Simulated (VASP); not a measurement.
# Ti5Al5Ni9Pt (P1) in VASP: single point with PBE

Aim: the single point of Ti5Al5Ni9Pt with PBE.

All numbers are computed with VASP 6.6.1; they aren't measurements. Logs are shortened: lines on timing, memory, paths and dates and some standing lists are left out, and cuts for length are marked.

### Step 1. The cell of the first run

The typed cell holds 20 atoms: a = 5.827 Å, b = 6.675 Å, c = 6.817 Å, α = 88.41°, β = 89.88°, γ = 89.90°.

### Step 2. Single point, PBE, collinear spin, ferromagnetic start

Contents of INCAR:

```
SYSTEM = Ti5Al5Ni9Pt
ALGO = Normal
EDIFF = 1E-6
ENCUT = 600
GGA = PE
GGA_COMPAT = .FALSE.
ISIF = 2
ISMEAR = 0
ISPIN = 2
ISYM = 0
LASPH = .TRUE.
LCHARG = .FALSE.
LMAXMIX = 4
LORBIT = 11
LREAL = .FALSE.
LWAVE = .FALSE.
MAGMOM = 0 0 0 0 0 0 0 0 0 0 2 2 2 2 2 2 2 2 2 0
NBANDS = 108
NELM = 200
PREC = Accurate
SIGMA = 0.1
```

Contents of KPOINTS:

```
Automatic mesh
0
Gamma
  2 2 2
  0.5 0.5 0.5
```

Contents of POSCAR:

```
Ti5Al5Ni9Pt
1.0
    0.0017011984     -5.8271310154      0.0080007593
    5.9278733281     -0.0057015781      3.0683248895
   -2.9648019553     -0.0071501600      6.1383803615
Al Ti Ni Pt
5 5 9 1
Direct
    0.2515909555      0.2962580851      0.1127348645
    0.7482369381      0.7073639200      0.8989846976
    0.2483644188      0.9053515908      0.2975911173
    0.2566709009      0.0913189122      0.6939084042
    0.7434512420      0.0857092505      0.6979947129
    0.2520976416      0.5060155677      0.4812347767
    0.2532438324      0.7056616476      0.9107704231
    0.7451364658      0.3099054633      0.1018969908
    0.7440696091      0.4998954564      0.5074272925
    0.7512755107      0.9000629529      0.2954971367
    0.5073005126      1.0081784086      0.0041974484
    0.5182635900      0.2019102194      0.4012143612
    0.4892945610      0.3960957658      0.7965868637
    0.9920548702      0.0027992960      0.9942342028
    0.9786758022      0.2006549665      0.4018209013
    0.5089145444      0.6043726913      0.2003460938
    0.4848949819      0.7864828501      0.6021460971
   -0.0143755051      0.6008720131      0.2140127185
    1.0139429403      0.7996349476      0.6021047026
    1.0122588473      0.3952225377      0.7950804647
```

Potentials or basis: VASP PAW PBE potentials, release 64 (Al, Ti_sv, Ni, Pt).

Launch:

```
$ cat potpaw_PBE.64/Al/POTCAR potpaw_PBE.64/Ti_sv/POTCAR potpaw_PBE.64/Ni/POTCAR potpaw_PBE.64/Pt/POTCAR > POTCAR
$ mpirun -np 1 vasp_std > vasp.out
```

OUTCAR:

```text
SYSTEM = Ti5Al5Ni9Pt
   EDIFF = 1E-6
   ENCUT = 600
   GGA = PE
   ISIF = 2
   ISMEAR = 0
   ISPIN = 2
   ISYM = 0
   LASPH = .TRUE.
   LORBIT = 11
   LREAL = .FALSE.
   NELM = 200
   PREC = Accurate

 ion  position               nearest neighbor table
   1  0.252  0.296  0.113-  11 2.56  12 2.57  15 2.60  14 2.62  16 2.63  13 2.63  20 2.65  18 2.66
                             3 2.87   8 2.88   6 2.91   8 2.95   7 3.03   4 3.20
   2  0.748  0.707  0.899-  14 2.53  16 2.56  11 2.57  17 2.58  19 2.61  18 2.64  13 2.68  20 2.70
                             5 2.84   7 2.89   7 2.94   8 2.96  10 3.03   9 3.04
   3  0.248  0.905  0.298-  19 2.57  11 2.58  17 2.60  16 2.62  14 2.62  18 2.62  15 2.63  12 2.64
                             1 2.87  10 2.90   6 2.91  10 2.93   7 2.99   4 3.00
   4  0.257  0.091  0.694-  19 2.50  17 2.52  13 2.56  20 2.58  12 2.60  14 2.62  11 2.62  15 2.66
                             5 2.84   7 2.93   5 2.99   3 3.00   6 3.09   1 3.20
   5  0.743  0.086  0.698-  12 2.52  14 2.54  11 2.54  15 2.54  19 2.57  17 2.60  13 2.65  20 2.69
                             4 2.84   2 2.84   4 2.99   9 3.02  10 3.04
   6  0.252  0.506  0.481-  18 2.46  17 2.47  16 2.50  19 2.55  12 2.62  20 2.64  13 2.64  15 2.66
                             9 2.87   1 2.91   3 2.91   4 3.09
   7  0.253  0.706  0.911-  17 2.54  16 2.55  14 2.57  19 2.59  11 2.60  13 2.62  20 2.64  18 2.67
                             2 2.89   4 2.93   2 2.94   3 2.99   1 3.03
   8  0.745  0.310  0.102-  16 2.50  12 2.52  18 2.53  15 2.55  11 2.55  13 2.61  14 2.62  20 2.65
                             1 2.88   1 2.95   2 2.96
   9  0.744  0.500  0.507-  12 2.51  18 2.52  17 2.53  15 2.54  13 2.55  16 2.58  20 2.59  19 2.64
[... 9 lines left out ...]
  14  0.992  0.003  0.994-   2 2.53   5 2.54  10 2.56   7 2.57   4 2.62   3 2.62   8 2.62   1 2.62
                            11 2.83  20 2.92  11 3.00  19 3.03  18 3.04
  15  0.979  0.201  0.402-  10 2.53   9 2.54   5 2.54   8 2.55   1 2.60   3 2.63   4 2.66   6 2.66
                            12 2.68  18 2.93  19 2.98  20 3.02
  16  0.509  0.604  0.200-   6 2.50   8 2.50  10 2.53   7 2.55   2 2.56   9 2.58   3 2.62   1 2.63
                            18 2.78  11 2.98  12 2.98  17 3.03  18 3.05
  17  0.485  0.786  0.602-   6 2.47   4 2.52   9 2.53   7 2.54   2 2.58   3 2.60   5 2.60  10 2.69
                            19 2.75  13 2.89  16 3.03  12 3.06  19 3.08
  18  0.986  0.601  0.214-   6 2.46  10 2.49   9 2.52   8 2.53   3 2.62   2 2.64   1 2.66   7 2.67
                            16 2.78  15 2.93  19 3.00  14 3.04  16 3.05  20 3.21
  19  0.014  0.800  0.602-   4 2.50   6 2.55   3 2.57   5 2.57   7 2.59   2 2.61   9 2.64  10 2.66
                            17 2.75  20 2.97  15 2.98  18 3.00  14 3.03  17 3.08
  20  0.012  0.395  0.795-   4 2.58   9 2.59   6 2.64   7 2.64   1 2.65   8 2.65   5 2.69   2 2.70
                            13 2.78  14 2.92  19 2.97  15 3.02  13 3.05  18 3.21

IMPORTANT INFORMATION: All symmetrisations will be switched off!
NOSYMM: (Re-)initialisation of all symmetry stuff for point group C_1.

----------------------------------------------------------------------------------------

                                     Primitive cell

  volume of cell :     265.0437

  direct lattice vectors                    reciprocal lattice vectors
     0.001701198 -5.827131015  0.008000759    -0.000049273 -0.171611359 -0.000223696
     5.927873328 -0.005701578  3.068324889     0.134955419  0.000128897  0.065182831
    -2.964801955 -0.007150160  6.138380362    -0.067458622  0.000159248  0.130327487

  length of vectors
     5.827136756  6.674903170  6.816877234     0.171611512  0.149872557  0.146751303

  position of ions in fractional coordinates (direct lattice)
     0.251590955  0.296258085  0.112734864
     0.748236938  0.707363920  0.898984698
     0.248364419  0.905351591  0.297591117
     0.256670901  0.091318912  0.693908404
     0.743451242  0.085709251  0.697994713
     0.252097642  0.506015568  0.481234777
[... 12 lines left out ...]
     0.013942940  0.799634948  0.602104703
     0.012258847  0.395222538  0.795080465

  ion indices of the primitive-cell ions
   primitive index   ion index
                 1           1
                 2           2
                 3           3
                 4           4
                 5           5
                 6           6
[... 12 lines left out ...]
                19          19
                20          20

----------------------------------------------------------------------------------------

 KPOINTS: Automatic mesh

Automatic generation of k-mesh.
 Grid dimensions read from file:
 generate k-points for:    2    2    2

 Generating k-lattice:

  Cartesian coordinates                     Fractional coordinates (reciprocal lattice)
    -0.000024636 -0.085805680 -0.000111848     0.500000000  0.000000000  0.000000000
     0.067477710  0.000064448  0.032591416     0.000000000  0.500000000  0.000000000
    -0.033729311  0.000079624  0.065163743    -0.000000000 -0.000000000  0.500000000

  Length of vectors
     0.085805756  0.074936278  0.073375651

  Shift w.r.t. Gamma in fractional coordinates (k-lattice)
     0.500000000  0.500000000  0.500000000

 Subroutine IBZKPT returns following result:
 ===========================================

 Found      4 irreducible k-points:

 Following reciprocal coordinates:
            Coordinates               Weight
  0.250000  0.250000  0.250000      2.000000
 -0.250000  0.250000  0.250000      2.000000
  0.250000 -0.250000  0.250000      2.000000
 -0.250000 -0.250000  0.250000      2.000000
   k-points           NKPTS =      4   k-points in BZ     NKDIM =      4   number of bands    NBANDS=    108
   number of dos      NEDOS =    301   number of ions     NIONS =     20
   total plane-waves  NPLWV = 139968
   dimension x,y,z NGX =    48 NGY =   54 NGZ =   54
   dimension x,y,z NGXF=    96 NGYF=  108 NGZF=  108
   ions per type =               5   5   9   1
   NGX,Y,Z   is equivalent  to a cutoff of  13.69, 13.45, 13.17 a.u.
   NGXF,Y,Z  is equivalent  to a cutoff of  27.39, 26.90, 26.34 a.u.
 SYSTEM =  Ti5Al5Ni9Pt
   PREC   = accura    normal or accurate (medium, high low for compatibility)
   ISTART =      0    job   : 0-new  1-cont  2-samecut
   ICHARG =      2    charge: 1-file 2-atom 10-const
   ISPIN  =      2    spin polarized calculation?
   LNONCOLLINEAR =      F non collinear calculations
   LSORBIT =      F    spin-orbit coupling
   LASPH  =      T    aspherical Exc in radial PAW
   ENCUT  =  600.0 eV  44.10 Ry    6.64 a.u.  11.64 13.33 13.61*2*pi/ulx,y,z
   NELM   =    200;   NELMIN=  2; NELMDL= -5     # of ELM steps
   EDIFF  = 0.1E-05   stopping-criterion for ELM
   LREAL  =      F    real-space projection
   EDIFFG = 0.1E-04   stopping-criterion for IOM
   NSW    =      0    number of steps for IOM
   IBRION =     -1    ionic relax: 0-MD 1-quasi-New 2-CG
   NFREE  =      0    steps in history (QN), initial steepest desc. (CG)
   ISIF   =      2    stress and relaxation
   ISYM   =      0    0-nonsym 1-usesym 2-fastsym
   POTIM  = 0.5000    time-step for ionic-motion
   TEBEG  =    0.0;   TEEND  =   0.0 temperature during run
   PSTRESS=    0.0 pullay stress
   NELECT =     175.0000    total number of electrons
   NUPDOWN=      -1.0000    fix difference up-down
   EMIN   =  10.00;   EMAX   =-10.00  energy-range for DOS
   EFERMI =   0.00;   METHOD = LEGACY
   ISMEAR =     0;   SIGMA  =   0.10  broadening in eV -4-tet -1-fermi 0-gaus
   EFERMI_NEDOS =   21; number of points for ismear=-14 and -15
   IALGO  =     38    algorithm
   IMIX   =      4    mixing-type and parameters
     AMIX     =   0.40;   BMIX     =  1.00
     AMIX_MAG =   1.60;   BMIX_MAG =  1.00
  volume/ion in A,a.u.               =      13.25        89.43
  Fermi-wavevector in a.u.,A,eV,Ry     =   1.425547  2.693894 27.649561  2.032185
  Thomas-Fermi vector in A             =   2.545920
   LORBIT       =     11    0 simple, 1 ext, 2 COOP (PROOUT), +10 PAW based schemes
   GGA     = PE    functional components
   LHFCALC =     F    Hartree Fock is set to
   AEXX    =    0.0000 exact exchange contribution
   IVDW    =     0    specifies the selected vdW correction
   LEPSILON=     F    determine dielectric tensor
   LRPA    =     F    only Hartree local field effects (RPA)
 spin polarized calculation
 Gauss-broadening in eV      SIGMA  =   0.10
  energy-cutoff  :      600.00
  volume of cell :      265.04
 maximum number of plane-waves:      8857
 NGX is ok and might be reduce to    48
   NGX = 23   NGY = 27   NGZ = 27

 number of electron     174.9999996 magnetization      -0.0366308

 number of electron     174.9999996 magnetization       0.0017466

 Free energy of the ion-electron system (eV)
  ---------------------------------------------------
  ext. energy  EPLUGINS =         0.00000000
  ---------------------------------------------------
  free energy    TOTEN  =      -124.55786556 eV

  energy without entropy =     -124.46988790  energy(sigma->0) =     -124.51387673

 E-fermi :   9.5925     XC(G=0): -12.1607

 val. band max:        9.5856673161   @ k =   0.2500  -0.2500   0.2500
 cond. band min:       9.6075056589   @ k =   0.2500   0.2500   0.2500
 fundamental gap:      0.0218383428
 Fermi energy:         9.5924666021

 spin component 1

 k-point     1 :       0.2500    0.2500    0.2500
  band No.  band energies     occupation
      1     -47.7273      1.00000
      2     -47.6994      1.00000
      3     -47.6811      1.00000
      4     -47.6609      1.00000
      5     -47.5889      1.00000
      6     -24.0549      1.00000
[... 397 lines left out ...]
     98      10.6432      0.00000
     99      10.8290      0.00000
 Fermi energy:         9.5924666021

 spin component 2

 k-point     1 :       0.2500    0.2500    0.2500
  band No.  band energies     occupation
      1     -47.7271      1.00000
      2     -47.6994      1.00000
      3     -47.6811      1.00000
      4     -47.6608      1.00000
      5     -47.5889      1.00000
      6     -24.0548      1.00000
[... 397 lines left out ...]
     98      10.6433      0.00000
     99      10.8291      0.00000
 [bands above 99 left out]

------------------------ aborting loop because EDIFF is reached ----------------------------------------

  FORCE on cell =-STRESS in cart. coord.  units (eV):
  Direction    XX          YY          ZZ          XY          YZ          ZX
  --------------------------------------------------------------------------------------
  -------------------------------------------------------------------------------------
  Total       -0.1688915     -0.1764112     -0.2139633      0.0252329     -0.0019897     -0.0149865
  in kB       -1.0209413     -1.0663979     -1.2933984      0.1525316     -0.0120274     -0.0905927
  external PRESSURE =      -1.1269125 kB  Pullay stress =       0.0000000 kB

 VOLUME and BASIS-vectors are now :
 -----------------------------------------------------------------------------
  energy-cutoff  :      600.00
  volume of cell :      265.04
      direct lattice vectors                 reciprocal lattice vectors
     0.001701198 -5.827131015  0.008000759    -0.000049273 -0.171611359 -0.000223696
     5.927873328 -0.005701578  3.068324889     0.134955419  0.000128897  0.065182831
    -2.964801955 -0.007150160  6.138380362    -0.067458622  0.000159248  0.130327487

 POSITION                                       TOTAL-FORCE (eV/Angst)
 -----------------------------------------------------------------------------------
      1.42237     -1.46855      1.60304         0.004709      0.002540      0.015015
      1.52913     -4.37054      7.69472        -0.006406      0.016999      0.002355
      4.48493     -1.45454      4.60663        -0.001313     -0.003374      0.005235
     -1.51554     -1.50114      4.54172        -0.005128     -0.003939      0.003988
     -1.56008     -4.33767      4.55349        -0.008409     -0.004099      0.008553
      1.57326     -1.47533      4.50864        -0.003430     -0.018393      0.011287
[... 12 lines left out ...]
      2.95504     -0.09011      6.14960        -0.000710      0.002695     -0.021401
     -0.01441     -0.07937      6.09328         0.005336      0.009618      0.001416
 -----------------------------------------------------------------------------------
    total drift:                                0.000273     -0.000082     -0.000241

  FREE ENERGIE OF THE ION-ELECTRON SYSTEM (eV)
  ---------------------------------------------------
  free  energy   TOTEN  =      -124.5578655584 eV

  energy  without entropy=     -124.4698879042  energy(sigma->0) =     -124.51387673

 total charge

# of ion       s       p       d       tot
------------------------------------------
    1        0.387   0.389   0.000   0.776
    2        0.384   0.396   0.000   0.780
    3        0.385   0.388   0.000   0.774
    4        0.393   0.384   0.000   0.776
    5        0.383   0.391   0.000   0.774
    6        2.235   6.178   1.878  10.292
[... 12 lines left out ...]
   19        0.497   0.475   8.377   9.350
   20        0.798   0.693   8.067   9.558
--------------------------------------------------
tot         18.499  37.811  92.754 149.064

 magnetization (x)

# of ion       s       p       d       tot
------------------------------------------
    1       -0.000  -0.000   0.000  -0.000
    2       -0.000  -0.000   0.000  -0.000
    3       -0.000   0.000   0.000  -0.000
    4       -0.000  -0.000   0.000  -0.000
    5       -0.000  -0.000   0.000  -0.000
    6        0.000   0.000   0.000   0.000
[... 12 lines left out ...]
   19        0.000   0.000   0.000   0.000
   20        0.000   0.000   0.000   0.000
--------------------------------------------------
tot          0.000   0.000   0.001   0.001
```

Wall time 12 min (1 thread of Intel Xeon Platinum 8488C (Sapphire Rapids), shared host); peak memory 0.59 GiB.

Results:

```yaml
Free_energy: -124.5579 eV
Pressure: -0.1 GPa
Largest_force: 0.022 eV/Å
Net_moment: 0.00 μB per cell
Valence_electrons_inside_the_program's_atomic_spheres: Al 0.78, 0.77; Ti 10.29, 10.24, 10.27, 10.30, 10.26; Ni 9.36, 9.38, 9.31, 9.34, 9.40, 9.39, 9.35; Pt 9.56
```

Forces on the atoms (eV/Å):
```
Al   0.005  0.003  0.015
Al  -0.006  0.017  0.002
Al  -0.001 -0.003  0.005
Al  -0.005 -0.004  0.004
Al  -0.008 -0.004  0.009
Ti  -0.003 -0.018  0.011
Ti  -0.002 -0.013 -0.001
Ti   0.001 -0.014  0.009
Ti   0.007  0.006 -0.014
Ti  -0.010  0.009 -0.002
Ni  -0.011 -0.005 -0.016
Ni  -0.003  0.002  0.003
Ni   0.018  0.003  0.009
Ni   0.009  0.008 -0.012
Ni   0.003 -0.003  0.000
Ni   0.000 -0.001 -0.005
Ni   0.004 -0.003  0.013
Ni  -0.001  0.009 -0.009
Ni  -0.001  0.003 -0.021
Pt   0.005  0.010  0.001
```

Levels at points of the mesh, in eV from the Fermi level:
Spin up:
```csv
k point,band 84,band 85,band 86,band 87,band 88,band 89,band 90,band 91,band 92,band 93
"(0.25, 0.25, 0.25)",-0.57,-0.28,-0.17,-0.07,0.02,0.12,0.25,0.27,0.41,0.47
```
Spin down:
```
           k point  band 84  band 85  band 86  band 87  band 88  band 89  band 90  band 91  band 92  band 93
(0.25, 0.25, 0.25)    -0.57    -0.28    -0.17    -0.07     0.02     0.12     0.25     0.27     0.41     0.47
```

Caveat: the k points lie up to 0.54 Å⁻¹ apart; the starting moments collapsed, and a magnetic state may lie lower; spin-orbit coupling is left out, which moves the levels of the heavy elements.
